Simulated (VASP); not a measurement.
Set up this calculation in VASP 6.6.1, as the native input.

```yaml
Task: single point
Functional: PBE
Potentials_or_basis: VASP PAW PBE potentials, release 64 (Cu)
Cutoff: 520 eV
k_mesh: 18 × 18 × 18
Occupations: gaussian, width 0.15 eV
Spin: no spin polarisation
Dipole_correction: no
Further_INCAR_settings: ALGO = Fast; EDIFF = 1e-06; NBANDS = 18
```

The structure of Cu lies in POSCAR:

```
Cu
1.0
    1.3067665657     -4.4742834924      0.0000000000
    1.3067665657      4.4742834924      0.0000000000
    0.0000000000      0.0000000000      2.5142119659
Cu
2
Direct
    0.1340351705      0.8659648295      0.2500000000
    0.8659648295      0.1340351705      0.7500000000
```

This cell differs from its parent crystal: normal strain along x +0.0550, normal strain along y +0.1100.

The input as run:

INCAR

```
SYSTEM = Cu
ALGO = Fast
EDIFF = 1E-6
ENCUT = 520
GGA = PE
ISIF = 2
ISMEAR = 0
LASPH = .TRUE.
LCHARG = .FALSE.
LREAL = .FALSE.
LWAVE = .FALSE.
NBANDS = 18
NELM = 60
PREC = Accurate
SIGMA = 0.15
```

KPOINTS

```
k-points
0
G
  18 18 18
  0 0 0
```

Potentials or basis: VASP PAW PBE potentials, release 64 (Cu).

The run is started by

```bash
$ cat potpaw_PBE.64/Cu/POTCAR > POTCAR
$ mpirun -np 1 vasp_std > vasp.out
```

It gave:

```json
{
  "Pressure": "-11.3 GPa",
  "Largest force": "0.101 eV/Å",
  "Band gap on the k mesh": "zero (bands 11 and 12 overlap by 5.48 eV)"
}
```

Caveat: the cell differs from its parent crystal (normal strain along x +0.0550, normal strain along y +0.1100); the stress differs along the axes, from -16 to -7 GPa.

Wall time 4.1 min on 1 thread of Intel(R) Xeon(R) 6975P-C (Granite Rapids), on a shared host, peak memory 0.48 GiB.
